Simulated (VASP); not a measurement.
Wanted: the native input for a VASP 6.6.1 run.

| Item | Value |
| --- | --- |
| Task | single point |
| Functional | PBE |
| Potentials or basis | VASP PAW PBE potentials, release 64 (Co, Si) |
| Cutoff | 520 eV |
| k mesh | 12 × 12 × 6 |
| Occupations | gaussian, width 0.1 eV |
| Spin | no spin polarisation |
| Dipole correction | no |
| Further INCAR settings | ALGO = Normal; EDIFF = 1e-06; NBANDS = 26 |

The structure of CoSi2 lies in POSCAR:

```
CoSi2
1.0
    3.9383961880      0.0000000000      0.0000000000
   -1.9691980940      3.4107511489      0.0000000000
    0.0000000000      0.0000000000      7.1891919175
Co Si
2 4
Direct
    0.3333333333      0.6666666667      0.0313124021
    0.6666666667      0.3333333333      0.9686875979
    0.0000000000      0.0000000000      0.5000000000
    0.3333333333      0.6666666667      0.3315179386
    0.6666666667      0.3333333333      0.6684820614
    0.0000000000      0.0000000000      0.0000000000
```

The cell was built from a structure type or drawn by symmetry, and may not be a known phase.

These files were run (other wordings do the same):

INCAR

```
SYSTEM = CoSi2
PREC     = Accurate       ! precision mode
ENCUT    = 520            ! plane-wave cutoff, eV
EDIFF    = 1E-6           ! SCF threshold, eV
ISMEAR   = 0              ! smearing method
SIGMA    = 0.1            ! smearing width, eV
LREAL    = .FALSE.        ! projectors in reciprocal space
LASPH    = .TRUE.         ! aspherical terms in the spheres
NELM     = 100            ! most SCF steps
ALGO     = Normal         ! electronic algorithm
ISIF     = 2              ! what is computed and relaxed
LWAVE    = .FALSE.        ! write WAVECAR
LCHARG   = .FALSE.        ! write CHGCAR
GGA      = PE             ! functional
NBANDS   = 26             ! bands
```

KPOINTS

```
regular mesh
0
G
  12 12 6
  0 0 0
```

Potentials or basis: VASP PAW PBE potentials, release 64 (Co, Si).

Command:

```bash
$ cat potpaw_PBE.64/Co/POTCAR potpaw_PBE.64/Si/POTCAR > POTCAR
$ mpirun -np 1 vasp_std > vasp.out
```

It gave:

```json
{
 "Pressure": "-0.1 GPa",
 "Largest force": "0.038 eV/Å",
 "Band gap on the k mesh": "zero (bands 17 and 18 overlap by 1.12 eV)"
}
```

Caveat: the run has no spin polarisation.

Run time: 2.6 min on 1 thread of AMD EPYC 9R45 96-Core Processor (Zen 5), on a shared host, peak memory 0.31 GiB.
